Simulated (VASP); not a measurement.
# GaAs in VASP: further runs

The runs below take GaAs through single point, with PBE+D3(BJ).

Everything below comes from runs of VASP 6.6.1. Logs are shortened: lines on timing, memory, paths and dates and some standing lists are left out, and cuts for length are marked.

### 1 The cell of the first run

The cell holds a slab with vacuum, 2 atoms: a = 3.837 Å, b = 3.837 Å, c = 28.000 Å, α = 90.00°, β = 90.00°, γ = 120.00°.

### 2 Single point, PBE+D3(BJ)

INCAR reads:

```
PREC = Accurate
ENCUT = 400
EDIFF = 1E-6
ISMEAR = 0
SIGMA = 0.02
LREAL = False
LASPH = True
NELM = 120
ALGO = Normal
ISIF = 2
LWAVE = False
LCHARG = False
LDIPOL = True
IDIPOL = 3
DIPOL = 0.5 0.5 0.500
GGA = PE
IVDW = 12
NBANDS = 16
GGA_COMPAT = False
NELMDL = -8
```

KPOINTS reads:

```
regular mesh
0
Gamma
  9 9 1
```

POSCAR reads:

```
GaAs
1.0
    3.8370000000      0.0000000000      0.0000000000
   -1.9185000000      3.3229394743      0.0000000000
    0.0000000000      0.0000000000     28.0000000000
Ga As
1 1
Direct
    0.3333333333      0.6666666667      0.5153035714
    0.6666666667      0.3333333333      0.4846964286
```

Potentials or basis: VASP PAW PBE potentials, release 64 (Ga_d, As).

Command:

```
> cat potpaw_PBE.64/Ga_d/POTCAR potpaw_PBE.64/As/POTCAR > POTCAR
> mpirun -np 1 vasp_std > vasp.out
```

OUTCAR:

```text
PREC = Accurate
   ENCUT = 400
   EDIFF = 1E-6
   ISMEAR = 0
   LREAL = False
   LASPH = True
   NELM = 120
   ISIF = 2
   GGA = PE
   IVDW = 12
   NELMDL = -8
 IVDW          = 12

 ion  position               nearest neighbor table
   1  0.333  0.667  0.515-   2 2.38   2 2.38   2 2.38
   2  0.667  0.333  0.485-   1 2.38   1 2.38   1 2.38

  LATTYP: Found a hexagonal cell.
 ALAT       =     3.8370000000
 C/A-ratio  =     7.2973677352

  Lattice vectors:

 A1 = (   3.8370000000,   0.0000000000,   0.0000000000)
 A2 = (  -1.9185000000,   3.3229394743,   0.0000000000)
 A3 = (   0.0000000000,   0.0000000000,  28.0000000000)

Analysis of symmetry for initial positions (statically):
=====================================================================
 Subroutine PRICEL returns:
 Original cell was already a primitive cell.

 Routine SETGRP: Setting up the symmetry group for a
 hexagonal supercell.

 Subroutine GETGRP returns: Found  6 space group operations
 (whereof  6 operations were pure point group operations)
 out of a pool of 24 trial point group operations.

The static configuration has the point symmetry C_3v.

Analysis of symmetry for dynamics (positions and initial velocities):
=====================================================================
 Subroutine PRICEL returns:
 Original cell was already a primitive cell.

 Routine SETGRP: Setting up the symmetry group for a
 hexagonal supercell.

 Subroutine GETGRP returns: Found  6 space group operations
 (whereof  6 operations were pure point group operations)
 out of a pool of 24 trial point group operations.

The dynamic configuration has the point symmetry C_3v.

 Subroutine INISYM returns: Found  6 space group operations
 (whereof  6 operations are pure point group operations),
 and found     1 'primitive' translations

----------------------------------------------------------------------------------------

                                     Primitive cell

  volume of cell :     357.0033

  direct lattice vectors                    reciprocal lattice vectors
     3.837000000  0.000000000  0.000000000     0.260620276  0.150469187  0.000000000
    -1.918500000  3.322939474  0.000000000     0.000000000  0.300938373  0.000000000
     0.000000000  0.000000000 28.000000000     0.000000000  0.000000000  0.035714286

  length of vectors
     3.837000000  3.837000000 28.000000000     0.300938373  0.300938373  0.035714286

  position of ions in fractional coordinates (direct lattice)
     0.333333333  0.666666667  0.515303571
     0.666666667  0.333333333  0.484696429

  ion indices of the primitive-cell ions
   primitive index   ion index
                 1           1
                 2           2

----------------------------------------------------------------------------------------

 KPOINTS: regular mesh

Automatic generation of k-mesh.
 Grid dimensions read from file:
 generate k-points for:    9    9    1

 Generating k-lattice:

  Cartesian coordinates                     Fractional coordinates (reciprocal lattice)
     0.028957808  0.016718799  0.000000000     0.111111111  0.000000000  0.000000000
     0.000000000  0.033437597  0.000000000     0.000000000  0.111111111  0.000000000
     0.000000000  0.000000000  0.035714286     0.000000000  0.000000000  1.000000000

  Length of vectors
     0.033437597  0.033437597  0.035714286

  Shift w.r.t. Gamma in fractional coordinates (k-lattice)
     0.000000000  0.000000000  0.000000000

 Subroutine IBZKPT returns following result:
 ===========================================

 Found     12 irreducible k-points:

 Following reciprocal coordinates:
            Coordinates               Weight
  0.000000  0.000000  0.000000      1.000000
  0.111111  0.000000  0.000000      6.000000
  0.222222  0.000000  0.000000      6.000000
  0.333333  0.000000  0.000000      6.000000
  0.444444  0.000000  0.000000      6.000000
  0.111111  0.111111  0.000000      6.000000
  0.222222  0.111111  0.000000     12.000000
  0.333333  0.111111  0.000000     12.000000
  0.444444  0.111111  0.000000      6.000000
  0.222222  0.222222  0.000000      6.000000
  0.333333  0.222222  0.000000     12.000000
  0.333333  0.333333  0.000000      2.000000
   k-points           NKPTS =     12   k-points in BZ     NKDIM =     12   number of bands    NBANDS=     16
   number of dos      NEDOS =    301   number of ions     NIONS =      2
   total plane-waves  NPLWV = 150528
   dimension x,y,z NGX =    28 NGY =   28 NGZ =  192
   dimension x,y,z NGXF=    56 NGYF=   56 NGZF=  384
   ions per type =               1   1
   NGX,Y,Z   is equivalent  to a cutoff of  12.13, 12.13, 11.40 a.u.
   NGXF,Y,Z  is equivalent  to a cutoff of  24.26, 24.26, 22.80 a.u.
 SYSTEM =  unknown system
   PREC   = accura    normal or accurate (medium, high low for compatibility)
   ISTART =      0    job   : 0-new  1-cont  2-samecut
   ICHARG =      2    charge: 1-file 2-atom 10-const
   ISPIN  =      1    spin polarized calculation?
   LNONCOLLINEAR =      F non collinear calculations
   LSORBIT =      F    spin-orbit coupling
   LASPH  =      T    aspherical Exc in radial PAW
   ENCUT  =  400.0 eV  29.40 Ry    5.42 a.u.   6.26  6.26 45.66*2*pi/ulx,y,z
   NELM   =    120;   NELMIN=  2; NELMDL= -8     # of ELM steps
   EDIFF  = 0.1E-05   stopping-criterion for ELM
   LREAL  =      F    real-space projection
   EDIFFG = 0.1E-04   stopping-criterion for IOM
   NSW    =      0    number of steps for IOM
   IBRION =     -1    ionic relax: 0-MD 1-quasi-New 2-CG
   NFREE  =      0    steps in history (QN), initial steepest desc. (CG)
   ISIF   =      2    stress and relaxation
   ISYM   =      2    0-nonsym 1-usesym 2-fastsym
   POTIM  = 0.5000    time-step for ionic-motion
   TEBEG  =    0.0;   TEEND  =   0.0 temperature during run
   PSTRESS=    0.0 pullay stress
   NELECT =      18.0000    total number of electrons
   NUPDOWN=      -1.0000    fix difference up-down
   EMIN   =  10.00;   EMAX   =-10.00  energy-range for DOS
   EFERMI =   0.00;   METHOD = LEGACY
   ISMEAR =     0;   SIGMA  =   0.02  broadening in eV -4-tet -1-fermi 0-gaus
   EFERMI_NEDOS =   21; number of points for ismear=-14 and -15
   IALGO  =     38    algorithm
   IMIX   =      4    mixing-type and parameters
     AMIX     =   0.40;   BMIX     =  1.00
     AMIX_MAG =   1.60;   BMIX_MAG =  1.00
  volume/ion in A,a.u.               =     178.50      1204.59
  Fermi-wavevector in a.u.,A,eV,Ry     =   0.604795  1.142897  4.976699  0.365777
  Thomas-Fermi vector in A             =   1.658281
   LORBIT       =      0    0 simple, 1 ext, 2 COOP (PROOUT), +10 PAW based schemes
   GGA     = PE    functional components
   LHFCALC =     F    Hartree Fock is set to
   AEXX    =    0.0000 exact exchange contribution
   IVDW    =    12    specifies the selected vdW correction
   LEPSILON=     F    determine dielectric tensor
   LRPA    =     F    only Hartree local field effects (RPA)
 non-spin polarized calculation
 Gauss-broadening in eV      SIGMA  =   0.02
  energy-cutoff  :      400.00
  volume of cell :      357.00
 maximum number of plane-waves:      6523
 NGX is ok and might be reduce to    28
   NGX = 13   NGY = 13   NGZ = 91

 dipolmoment           0.000000      0.000000      0.000005 electrons x Angstroem

 number of electron      18.0000003 magnetization

 dipolmoment           0.000000      0.000000     -0.079351 electrons x Angstroem

 Free energy of the ion-electron system (eV)
  ---------------------------------------------------
  ext. energy  EPLUGINS =         0.00000000
  ---------------------------------------------------
  free energy    TOTEN  =        -7.25394797 eV

  energy without entropy =       -7.25394797  energy(sigma->0) =       -7.25394797

 E-fermi :  -3.0729     XC(G=0):  -1.6828

 val. band max:       -3.1842841392   @ k =   0.0000   0.0000   0.0000
 cond. band min:      -2.4504250917   @ k =   0.3333   0.3333   0.0000
 fundamental gap:      0.7338590476
 Fermi energy:        -3.0729450436

 k-point     1 :       0.0000    0.0000    0.0000
  band No.  band energies     occupation
      1     -18.0773      2.00000
      2     -17.9967      2.00000
      3     -17.9967      2.00000
      4     -17.9015      2.00000
      5     -17.9015      2.00000
      6     -15.1388      2.00000
[... 8 lines left out ...]
     15       1.6775      0.00000
     16       1.8522      0.00000

 k-point     2 :       0.1111    0.0000    0.0000
  band No.  band energies     occupation
      1     -18.0758      2.00000
      2     -18.0021      2.00000
      3     -17.9964      2.00000
      4     -17.9038      2.00000
      5     -17.8969      2.00000
      6     -14.9997      2.00000
[... 8 lines left out ...]
     15       1.7517      0.00000
     16       1.8767      0.00000

 k-point     3 :       0.2222    0.0000    0.0000
  band No.  band energies     occupation
      1     -18.0771      2.00000
      2     -18.0106      2.00000
      3     -17.9962      2.00000
      4     -17.9094      2.00000
      5     -17.8846      2.00000
      6     -14.5999      2.00000
[... 8 lines left out ...]
     15       2.2568      0.00000
     16       2.5113      0.00000

 k-point     4 :       0.3333    0.0000    0.0000
  band No.  band energies     occupation
      1     -18.0875      2.00000
      2     -18.0111      2.00000
      3     -17.9965      2.00000
      4     -17.9153      2.00000
      5     -17.8700      2.00000
      6     -14.0120      2.00000
[... 8 lines left out ...]
     15       3.0052      0.00000
     16       3.2317      0.00000
[... 96 lines left out ...]
 k-point    10 :       0.2222    0.2222    0.0000
  band No.  band energies     occupation
      1     -18.0890      2.00000
      2     -18.0091      2.00000
      3     -18.0002      2.00000
      4     -17.9126      2.00000
      5     -17.8707      2.00000
      6     -13.6972      2.00000
[... 8 lines left out ...]
     15       2.8984      0.00000
     16       3.4422      0.00000

 k-point    11 :       0.3333    0.2222    0.0000
  band No.  band energies     occupation
      1     -18.0943      2.00000
      2     -18.0055      2.00000
      3     -18.0028      2.00000
      4     -17.9124      2.00000
      5     -17.8676      2.00000
      6     -13.2269      2.00000
[... 8 lines left out ...]
     15       4.0038      0.00000
     16       4.1154      0.00000

 k-point    12 :       0.3333    0.3333    0.0000
  band No.  band energies     occupation
      1     -18.0944      2.00000
      2     -18.0051      2.00000
      3     -18.0036      2.00000
      4     -17.9100      2.00000
      5     -17.8699      2.00000
      6     -13.0411      2.00000
[... 8 lines left out ...]
     15       4.3123      0.00000
     16       4.9729      0.00000

------------------------ aborting loop because EDIFF is reached ----------------------------------------

 vacuum level on the upper side and lower side of the slab       (xc-potential included)        -0.559         0.544

 Edisp (eV)   -0.29323

 E8    (eV) :    -0.1397

  FORCE on cell =-STRESS in cart. coord.  units (eV):
  Direction    XX          YY          ZZ          XY          YZ          ZX
  --------------------------------------------------------------------------------------
  -------------------------------------------------------------------------------------
  Total       2.12653     2.12653    -0.57544     0.00000     0.00000     0.00000
  in kB       9.54356     9.54356    -2.58251     0.00000     0.00000     0.00000
  external pressure =        5.50 kB  Pullay stress =        0.00 kB

 VOLUME and BASIS-vectors are now :
 -----------------------------------------------------------------------------
  energy-cutoff  :      400.00
  volume of cell :      357.00
      direct lattice vectors                 reciprocal lattice vectors
     3.837000000  0.000000000  0.000000000     0.260620276  0.150469187  0.000000000
    -1.918500000  3.322939474  0.000000000     0.000000000  0.300938373  0.000000000
     0.000000000  0.000000000 28.000000000     0.000000000  0.000000000  0.035714286

 POSITION                                       TOTAL-FORCE (eV/Angst)
 -----------------------------------------------------------------------------------
     -0.00000      2.21529     14.42850        -0.000000      0.000000     -0.605107
      1.91850      1.10765     13.57150         0.000000     -0.000000      0.605107
 -----------------------------------------------------------------------------------
    total drift:                                0.000002     -0.000002      0.000865

  FREE ENERGIE OF THE ION-ELECTRON SYSTEM (eV)
  ---------------------------------------------------
  free  energy   TOTEN  =        -7.5471817537 eV

  energy  without entropy=       -7.5471817537  energy(sigma->0) =       -7.54718175

 vacuum level on the upper side and lower side of the slab         0.451         1.579
```

It took 2 min on 1 thread of Intel Xeon 8481C, shared host; peak memory 0.39 GiB.

What came out:

- Free energy: -7.5472 eV
- Largest force: 0.605 eV/Å
- Band gap on the k mesh: 0.73 eV (least direct gap 1.38 eV)
- Dispersion energy per atom: -0.147 eV

Forces in eV/Å, atoms in the order of the input:
```
Ga   0.000  0.000 -0.605
As   0.000  0.000  0.605
```

Caveat: semilocal functionals underestimate gaps, and a narrow one can read as zero.

[end of part 1 of 2]
